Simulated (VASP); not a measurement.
# Na2MgCuC6N6 (Fm-3m) in VASP: a series of runs

Runs on Na2MgCuC6N6. Level: PBE. Tasks: single point.

Everything below comes from runs of VASP 6.6.1. Logs are shortened: lines on timing, memory, paths and dates and some standing lists are left out, and cuts for length are marked.

## Step 1: The cell of the first run

Symmetry: Fm-3m, No. 225, cubic system. Conventional cell: a = 10.315 Å, b = 10.315 Å, c = 10.315 Å, α = 90.00°, β = 90.00°, γ = 90.00°. Na (site symmetry -43m) has 12 N at 3.69 Å and 12 C at 3.70 Å and 4 Mg at 4.47 Å and 4 Cu at 4.47 Å within 4.8 Å. Within 2.6 Å of Mg (site symmetry m-3m) lie 6 C at 1.98 Å. Within 2.7 Å of Cu (site symmetry m-3m) lie 6 N at 2.01 Å. C (site symmetry 4mm) has 1 N at 1.17 Å within 1.6 Å. Within 1.6 Å of N (site symmetry 4mm) lie 1 C at 1.17 Å.

## Step 2: Single point, PBE, collinear spin

Input file INCAR:

```
ALGO     = Normal         # electronic algorithm
EDIFF    = 1E-7           # SCF threshold, eV
ENCUT    = 520            # plane-wave cutoff, eV
GGA      = PE             # functional
ISIF     = 2              # what is computed and relaxed
ISMEAR   = 0              # smearing method
ISPIN    = 2              # spin polarisation
LASPH    = T              # aspherical terms in the spheres
LCHARG   = F              # write CHGCAR
LMAXMIX  = 4              # l up to which the mixer works
LORBIT   = 11             # projections on sites
LREAL    = Auto         
LWAVE    = F              # write WAVECAR
MAGMOM   = 0 0 0 1 0 0 0 0 0 0 0 0 0 0 0 0 # initial moments
NBANDS   = 58             # bands
NELM     = 150            # most SCF steps
PREC     = Accurate       # precision mode
SIGMA    = 0.1            # smearing width, eV
```

Input file KPOINTS:

```
k-points
0
Gamma
  4 4 4
```

Input file POSCAR:

```
Na2MgCuC6N6
1.0
    0.0000000000      5.1575000000      5.1575000000
    5.1575000000      0.0000000000      5.1575000000
    5.1575000000      5.1575000000      0.0000000000
Na Mg Cu C N
2 1 1 6 6
Direct
    0.2500000000      0.2500000000      0.2500000000
    0.7500000000      0.7500000000      0.7500000000
    0.0000000000      0.0000000000      0.0000000000
    0.5000000000      0.5000000000      0.5000000000
    0.8080465300      0.1919534700      0.1919534700
    0.1919534700      0.8080465300      0.1919534700
    0.1919534700      0.1919534700      0.8080465300
    0.1919534700      0.8080465300      0.8080465300
    0.8080465300      0.1919534700      0.8080465300
    0.8080465300      0.8080465300      0.1919534700
    0.6946194900      0.3053805100      0.3053805100
    0.3053805100      0.6946194900      0.3053805100
    0.3053805100      0.3053805100      0.6946194900
    0.3053805100      0.6946194900      0.6946194900
    0.6946194900      0.3053805100      0.6946194900
    0.6946194900      0.6946194900      0.3053805100
```

Potentials or basis: VASP PAW PBE potentials, release 64 (Na_pv, Mg, Cu, C, N).

Started as:

```console
$ cat potpaw_PBE.64/Na_pv/POTCAR potpaw_PBE.64/Mg/POTCAR potpaw_PBE.64/Cu/POTCAR potpaw_PBE.64/C/POTCAR potpaw_PBE.64/N/POTCAR > POTCAR
$ mpirun -np 1 vasp_std > vasp.out
```

OUTCAR:

```text
EDIFF = 1E-7
   ENCUT = 520
   GGA = PE
   ISIF = 2
   ISMEAR = 0
   ISPIN = 2
   LASPH = T
   LORBIT = 11
   LREAL = Auto
   NELM = 150
   PREC = Accurate

 ion  position               nearest neighbor table
   1  0.250  0.250  0.250-
   2  0.750  0.750  0.750-
   3  0.000  0.000  0.000-   5 1.98   6 1.98   7 1.98   8 1.98   9 1.98  10 1.98
   4  0.500  0.500  0.500-  11 2.01  12 2.01  13 2.01  14 2.01  15 2.01  16 2.01
   5  0.808  0.192  0.192-  11 1.17   3 1.98
   6  0.192  0.808  0.192-  12 1.17   3 1.98
   7  0.192  0.192  0.808-  13 1.17   3 1.98
   8  0.192  0.808  0.808-  14 1.17   3 1.98
   9  0.808  0.192  0.808-  15 1.17   3 1.98
  10  0.808  0.808  0.192-  16 1.17   3 1.98
  11  0.695  0.305  0.305-   5 1.17   4 2.01
  12  0.305  0.695  0.305-   6 1.17   4 2.01
  13  0.305  0.305  0.695-   7 1.17   4 2.01
  14  0.305  0.695  0.695-   8 1.17   4 2.01
  15  0.695  0.305  0.695-   9 1.17   4 2.01
  16  0.695  0.695  0.305-  10 1.17   4 2.01

  LATTYP: Found a face centered cubic cell.
 ALAT       =    10.3150000000

  Lattice vectors:

 A1 = (   0.0000000000,   5.1575000000,   5.1575000000)
 A2 = (   5.1575000000,   0.0000000000,   5.1575000000)
 A3 = (   5.1575000000,   5.1575000000,   0.0000000000)

Analysis of symmetry for initial positions (statically):
=====================================================================
 Subroutine PRICEL returns:
 Original cell was already a primitive cell.

 Routine SETGRP: Setting up the symmetry group for a
 face centered cubic supercell.

 Subroutine GETGRP returns: Found 48 space group operations
 (whereof 48 operations were pure point group operations)
 out of a pool of 48 trial point group operations.

The static configuration has the point symmetry O_h .

Analysis of symmetry for dynamics (positions and initial velocities):
=====================================================================
 Subroutine PRICEL returns:
 Original cell was already a primitive cell.

 Routine SETGRP: Setting up the symmetry group for a
 face centered cubic supercell.

 Subroutine GETGRP returns: Found 48 space group operations
 (whereof 48 operations were pure point group operations)
 out of a pool of 48 trial point group operations.

The dynamic configuration has the point symmetry O_h .

Analysis of structural, dynamic, and magnetic symmetry:
=====================================================================
 Subroutine PRICEL returns:
 Original cell was already a primitive cell.

 Routine SETGRP: Setting up the symmetry group for a
 face centered cubic supercell.

 Subroutine GETGRP returns: Found 48 space group operations
 (whereof 48 operations were pure point group operations)
 out of a pool of 48 trial point group operations.

The overall configuration has the point symmetry O_h .

 Subroutine INISYM returns: Found 48 space group operations
 (whereof 48 operations are pure point group operations),
 and found     1 'primitive' translations

----------------------------------------------------------------------------------------

                                     Primitive cell

  volume of cell :     274.3770

  direct lattice vectors                    reciprocal lattice vectors
     0.000000000  5.157500000  5.157500000    -0.096946195  0.096946195  0.096946195
     5.157500000  0.000000000  5.157500000     0.096946195 -0.096946195  0.096946195
     5.157500000  5.157500000  0.000000000     0.096946195  0.096946195 -0.096946195

  length of vectors
     7.293806448  7.293806448  7.293806448     0.167915735  0.167915735  0.167915735

  position of ions in fractional coordinates (direct lattice)
     0.250000000  0.250000000  0.250000000
     0.750000000  0.750000000  0.750000000
     0.000000000  0.000000000  0.000000000
     0.500000000  0.500000000  0.500000000
     0.808046530  0.191953470  0.191953470
     0.191953470  0.808046530  0.191953470
[... 8 lines left out ...]
     0.694619490  0.305380510  0.694619490
     0.694619490  0.694619490  0.305380510

  ion indices of the primitive-cell ions
   primitive index   ion index
                 1           1
                 2           2
                 3           3
                 4           4
                 5           5
                 6           6
[... 8 lines left out ...]
                15          15
                16          16

----------------------------------------------------------------------------------------

 KPOINTS: k-points

Automatic generation of k-mesh.
 Grid dimensions read from file:
 generate k-points for:    4    4    4

 Generating k-lattice:

  Cartesian coordinates                     Fractional coordinates (reciprocal lattice)
    -0.024236549  0.024236549  0.024236549     0.250000000  0.000000000  0.000000000
     0.024236549 -0.024236549  0.024236549     0.000000000  0.250000000  0.000000000
     0.024236549  0.024236549 -0.024236549     0.000000000  0.000000000  0.250000000

  Length of vectors
     0.041978934  0.041978934  0.041978934

  Shift w.r.t. Gamma in fractional coordinates (k-lattice)
     0.000000000  0.000000000  0.000000000

 Subroutine IBZKPT returns following result:
 ===========================================

 Found      8 irreducible k-points:

 Following reciprocal coordinates:
            Coordinates               Weight
  0.000000  0.000000  0.000000      1.000000
  0.250000  0.000000  0.000000      8.000000
  0.500000  0.000000  0.000000      4.000000
  0.250000  0.250000  0.000000      6.000000
  0.500000  0.250000  0.000000     24.000000
 -0.250000  0.250000  0.000000     12.000000
  0.500000  0.500000  0.000000      3.000000
 -0.250000  0.500000  0.250000      6.000000
   k-points           NKPTS =      8   k-points in BZ     NKDIM =      8   number of bands    NBANDS=     58
   number of dos      NEDOS =    301   number of ions     NIONS =     16
   total plane-waves  NPLWV = 157464
   dimension x,y,z NGX =    54 NGY =   54 NGZ =   54
   dimension x,y,z NGXF=   108 NGYF=  108 NGZF=  108
   ions per type =               2   1   1   6   6
   NGX,Y,Z   is equivalent  to a cutoff of  12.31, 12.31, 12.31 a.u.
   NGXF,Y,Z  is equivalent  to a cutoff of  24.62, 24.62, 24.62 a.u.
 SYSTEM =  unknown system
   PREC   = accura    normal or accurate (medium, high low for compatibility)
   ISTART =      0    job   : 0-new  1-cont  2-samecut
   ICHARG =      2    charge: 1-file 2-atom 10-const
   ISPIN  =      2    spin polarized calculation?
   LNONCOLLINEAR =      F non collinear calculations
   LSORBIT =      F    spin-orbit coupling
   LASPH  =      T    aspherical Exc in radial PAW
   ENCUT  =  520.0 eV  38.22 Ry    6.18 a.u.  13.56 13.56 13.56*2*pi/ulx,y,z
   NELM   =    150;   NELMIN=  2; NELMDL= -5     # of ELM steps
   EDIFF  = 0.1E-06   stopping-criterion for ELM
   LREAL  =      T    real-space projection
   EDIFFG = 0.1E-05   stopping-criterion for IOM
   NSW    =      0    number of steps for IOM
   IBRION =     -1    ionic relax: 0-MD 1-quasi-New 2-CG
   NFREE  =      0    steps in history (QN), initial steepest desc. (CG)
   ISIF   =      2    stress and relaxation
   ISYM   =      2    0-nonsym 1-usesym 2-fastsym
   POTIM  = 0.5000    time-step for ionic-motion
   TEBEG  =    0.0;   TEEND  =   0.0 temperature during run
   PSTRESS=    0.0 pullay stress
   NELECT =      81.0000    total number of electrons
   NUPDOWN=      -1.0000    fix difference up-down
   EMIN   =  10.00;   EMAX   =-10.00  energy-range for DOS
   EFERMI =   0.00;   METHOD = LEGACY
   ISMEAR =     0;   SIGMA  =   0.10  broadening in eV -4-tet -1-fermi 0-gaus
   EFERMI_NEDOS =   21; number of points for ismear=-14 and -15
   IALGO  =     38    algorithm
   IMIX   =      4    mixing-type and parameters
     AMIX     =   0.40;   BMIX     =  1.00
     AMIX_MAG =   1.60;   BMIX_MAG =  1.00
  volume/ion in A,a.u.               =      17.15       115.72
  Fermi-wavevector in a.u.,A,eV,Ry     =   1.090069  2.059931 16.167125  1.188250
  Thomas-Fermi vector in A             =   2.226286
   LORBIT       =     11    0 simple, 1 ext, 2 COOP (PROOUT), +10 PAW based schemes
   GGA     = PE    functional components
   LHFCALC =     F    Hartree Fock is set to
   AEXX    =    0.0000 exact exchange contribution
   IVDW    =     0    specifies the selected vdW correction
   LEPSILON=     F    determine dielectric tensor
   LRPA    =     F    only Hartree local field effects (RPA)
 spin polarized calculation
 Gauss-broadening in eV      SIGMA  =   0.10
  energy-cutoff  :      520.00
  volume of cell :      274.38
 maximum number of plane-waves:      7424
   NGX = 27   NGY = 27   NGZ = 27

 number of electron      80.9999983 magnetization      -0.0009568

 number of electron      80.9999983 magnetization       0.0001839

 Free energy of the ion-electron system (eV)
  ---------------------------------------------------
  ext. energy  EPLUGINS =         0.00000000
  ---------------------------------------------------
  free energy    TOTEN  =      -106.32625621 eV

  energy without entropy =     -106.25896187  energy(sigma->0) =     -106.29260904

 E-fermi :   0.6177     XC(G=0):  -7.6233

 val. band max:        0.6007559015   @ k =   0.5000   0.2500   0.0000
 cond. band min:       0.6641815859   @ k =   0.0000   0.0000   0.0000
 fundamental gap:      0.0634256844
 Fermi energy:         0.6176940425

 spin component 1

 k-point     1 :       0.0000    0.0000    0.0000
  band No.  band energies     occupation
      1     -24.9212      1.00000
      2     -24.9212      1.00000
      3     -24.9212      1.00000
      4     -24.9210      1.00000
      5     -24.9210      1.00000
      6     -24.9210      1.00000
[... 44 lines left out ...]
     51       5.8081      0.00000
     52       5.8081      0.00000
[... 383 lines left out ...]
     51       5.5633      0.00000
     52       5.5720      0.00000
 Fermi energy:         0.6176940425

 spin component 2

 k-point     1 :       0.0000    0.0000    0.0000
  band No.  band energies     occupation
      1     -24.9212      1.00000
      2     -24.9212      1.00000
      3     -24.9212      1.00000
      4     -24.9210      1.00000
      5     -24.9210      1.00000
      6     -24.9210      1.00000
[... 44 lines left out ...]
     51       5.8081      0.00000
     52       5.8081      0.00000
[... 383 lines left out ...]
     51       5.5633      0.00000
     52       5.5720      0.00000
 [bands above 52 left out]

------------------------ aborting loop because EDIFF is reached ----------------------------------------

  FORCE on cell =-STRESS in cart. coord.  units (eV):
  Direction    XX          YY          ZZ          XY          YZ          ZX
  --------------------------------------------------------------------------------------
  -------------------------------------------------------------------------------------
  Total       16.6735587     16.6735587     16.6735587      0.0000000      0.0000000      0.0000000
  in kB       97.3623793     97.3623793     97.3623793      0.0000000      0.0000000      0.0000000
  external PRESSURE =      97.3623793 kB  Pullay stress =       0.0000000 kB

 VOLUME and BASIS-vectors are now :
 -----------------------------------------------------------------------------
  energy-cutoff  :      520.00
  volume of cell :      274.38
      direct lattice vectors                 reciprocal lattice vectors
     0.000000000  5.157500000  5.157500000    -0.096946195  0.096946195  0.096946195
     5.157500000  0.000000000  5.157500000     0.096946195 -0.096946195  0.096946195
     5.157500000  5.157500000  0.000000000     0.096946195  0.096946195 -0.096946195

 POSITION                                       TOTAL-FORCE (eV/Angst)
 -----------------------------------------------------------------------------------
      2.57875      2.57875      2.57875         0.000000     -0.000000     -0.000000
      7.73625      7.73625      7.73625         0.000000      0.000000      0.000000
      0.00000      0.00000      0.00000         0.000000      0.000000      0.000000
      5.15750      5.15750      5.15750         0.000000     -0.000000     -0.000000
      1.98000      5.15750      5.15750         2.041802      0.000000      0.000000
      5.15750      1.98000      5.15750         0.000000      2.041802      0.000000
[... 8 lines left out ...]
      5.15750      7.16500      5.15750         0.000000      0.060641      0.000000
      5.15750      5.15750      7.16500         0.000000      0.000000      0.060641
 -----------------------------------------------------------------------------------
    total drift:                                0.000000      0.000000      0.000000

  FREE ENERGIE OF THE ION-ELECTRON SYSTEM (eV)
  ---------------------------------------------------
  free  energy   TOTEN  =      -106.3262562108 eV

  energy  without entropy=     -106.2589618698  energy(sigma->0) =     -106.29260904

 total charge

# of ion       s       p       d       tot
------------------------------------------
    1        0.006   5.947   0.000   5.953
    2        0.006   5.947   0.000   5.953
    3        0.205   0.328   0.144   0.678
    4        0.350   0.498   9.083   9.932
    5        1.000   1.630   0.000   2.630
    6        1.000   1.630   0.000   2.630
[... 8 lines left out ...]
   15        1.320   2.575   0.000   3.894
   16        1.320   2.575   0.000   3.894
--------------------------------------------------
tot         14.484  37.947   9.228  61.658

 magnetization (x)

# of ion       s       p       d       tot
------------------------------------------
    1       -0.000   0.000   0.000  -0.000
    2       -0.000   0.000   0.000  -0.000
    3        0.000   0.000   0.000   0.000
    4       -0.000  -0.000   0.000   0.000
    5        0.000   0.000   0.000   0.000
    6        0.000   0.000   0.000   0.000
[... 8 lines left out ...]
   15        0.000   0.000   0.000   0.000
   16        0.000   0.000   0.000   0.000
--------------------------------------------------
tot          0.000   0.000   0.000   0.001
```

Wall time 28 min (1 thread of AMD EPYC (Zen 3), shared host); peak memory 0.6 GiB.

Results:

```
Free energy                                           : -106.3263 eV
Pressure                                              : 9.7 GPa
Largest force                                         : 2.042 eV/Å
Net moment                                            : 0.00 μB per cell
Valence electrons inside the program's atomic spheres : Na 5.95; Mg 0.68; Cu 9.93; C 2.63; N 3.89
```

Forces on the atoms (eV/Å):
```
Na   0.000  0.000  0.000
Na   0.000  0.000  0.000
Mg   0.000  0.000  0.000
Cu   0.000  0.000  0.000
C    2.042  0.000  0.000
C    0.000  2.042  0.000
C    0.000  0.000  2.042
C   -2.042  0.000  0.000
C    0.000 -2.042  0.000
C    0.000  0.000 -2.042
N   -0.061  0.000  0.000
N    0.000 -0.061  0.000
N    0.000  0.000 -0.061
N    0.061  0.000  0.000
N    0.000  0.061  0.000
N    0.000  0.000  0.061
```

Caveat: the cell stands under pressure; forces of over 1 eV/Å act on the atoms, so gaps and moduli don't describe the material at rest. With open d or f shells a metallic result of PBE can be an artefact of self-interaction; +U or a hybrid may open a gap.

## Step 3: Single point, PBE, collinear spin

This run uses another cell than the first one, of 20.94 Å³/atom.

Input file INCAR:

```
SYSTEM = Na2MgCuC6N6
PREC = Accurate ; ENCUT = 520
EDIFF = 1E-7 ; ISMEAR = 0
SIGMA = 0.1 ; LREAL = Auto
LASPH = .TRUE. ; NELM = 150
ALGO = Normal ; ISIF = 2
LWAVE = .FALSE. ; LCHARG = .FALSE.
ISPIN = 2 ; MAGMOM = 0 0 0 1 0 0 0 0 0 0 0 0 0 0 0 0
LORBIT = 11 ; LMAXMIX = 4
GGA = PE ; NBANDS = 58
```

Input file KPOINTS:

```
Automatic mesh
0
G
  4 4 4
  0 0 0
```

Input file POSCAR:

```
Na2MgCuC6N6
1.0
    0.0000000000      5.5126032282      5.5126032282
    5.5126032282      0.0000000000      5.5126032282
    5.5126032282      5.5126032282      0.0000000000
Na Mg Cu C N
2 1 1 6 6
Direct
    0.2500000000      0.2500000000      0.2500000000
    0.7500000000      0.7500000000      0.7500000000
    0.0000000000      0.0000000000      0.0000000000
    0.5000000000      0.5000000000      0.5000000000
    0.7955442910      0.2044557090      0.2044557090
    0.2044557090      0.7955442910      0.2044557090
    0.2044557090      0.2044557090      0.7955442910
    0.2044557090      0.7955442910      0.7955442910
    0.7955442910      0.2044557090      0.7955442910
    0.7955442910      0.7955442910      0.2044557090
    0.6893939158      0.3106060842      0.3106060842
    0.3106060842      0.6893939158      0.3106060842
    0.3106060842      0.3106060842      0.6893939158
    0.3106060842      0.6893939158      0.6893939158
    0.6893939158      0.3106060842      0.6893939158
    0.6893939158      0.6893939158      0.3106060842
```

Potentials or basis: VASP PAW PBE potentials, release 64 (Na_pv, Mg, Cu, C, N).

Started as:

```console
$ cat potpaw_PBE.64/Na_pv/POTCAR potpaw_PBE.64/Mg/POTCAR potpaw_PBE.64/Cu/POTCAR potpaw_PBE.64/C/POTCAR potpaw_PBE.64/N/POTCAR > POTCAR
$ mpirun -np 1 vasp_std > vasp.out
```

It took 22 min on 1 thread of AMD EPYC (Zen 3), shared host; peak memory 0.75 GiB.

Results (log left out):

```
Free energy                                           : -108.7234 eV
Pressure                                              : 0.6 GPa
Largest force                                         : 0.415 eV/Å
Band gap on the k mesh                                : zero (filled and empty bands overlap)
Net moment                                            : 1.00 μB per cell
Site moments                                          : Na -0.00; Mg +0.00; Cu +0.66; C +0.01; N +0.04 μB
Valence electrons inside the program's atomic spheres : Na 5.95; Mg 0.36; Cu 9.73; C 2.58; N 3.88
```

Forces in eV/Å, atoms in the order of the input:
```
Na   0.000  0.000  0.000
Na   0.000  0.000  0.000
Mg   0.000  0.000  0.000
Cu   0.000  0.000  0.000
C   -0.415  0.000  0.000
C    0.000 -0.415  0.000
C    0.000  0.000 -0.415
C    0.415  0.000  0.000
C    0.000  0.415  0.000
C    0.000  0.000  0.415
N    0.397  0.000  0.000
N    0.000  0.397  0.000
N    0.000  0.000  0.397
N   -0.397  0.000  0.000
N    0.000 -0.397  0.000
N    0.000  0.000 -0.397
```

Levels at points of the mesh, in eV from the Fermi level:
Spin up:
```
           k point  band 37  band 38  band 39  band 40  band 41  band 42  band 43  band 44  band 45  band 46
(0.00, 0.00, 0.00)    -2.45    -2.45    -2.45    -0.70    -0.70     1.89     2.88     3.23     3.23     3.23
(0.50, 0.00, 0.00)    -2.31    -2.17    -2.17    -0.89    -0.89     2.58     2.63     3.54     3.58     3.58
(0.50, 0.50, 0.00)    -2.46    -2.29    -2.29    -1.00    -0.69     2.65     2.73     3.78     3.96     3.96
```
Spin down:
```
           k point  band 37  band 38  band 39  band 40  band 41  band 42  band 43  band 44
(0.00, 0.00, 0.00)    -2.09    -2.09    -2.09     0.08     0.08     1.90     2.88     3.27
(0.50, 0.00, 0.00)    -1.99    -1.99    -1.98    -0.02    -0.02     2.59     2.64     3.57
(0.50, 0.50, 0.00)    -2.10    -1.95    -1.95    -0.09     0.09     2.66     2.75     3.80
```

Caveat: a cell with one magnetic atom can't hold antiferromagnetic order, which such compounds often take. With open d or f shells a metallic result of PBE can be an artefact of self-interaction; +U or a hybrid may open a gap.

The gap in the log of VASP goes by the Fermi energy; the results here count the filled bands.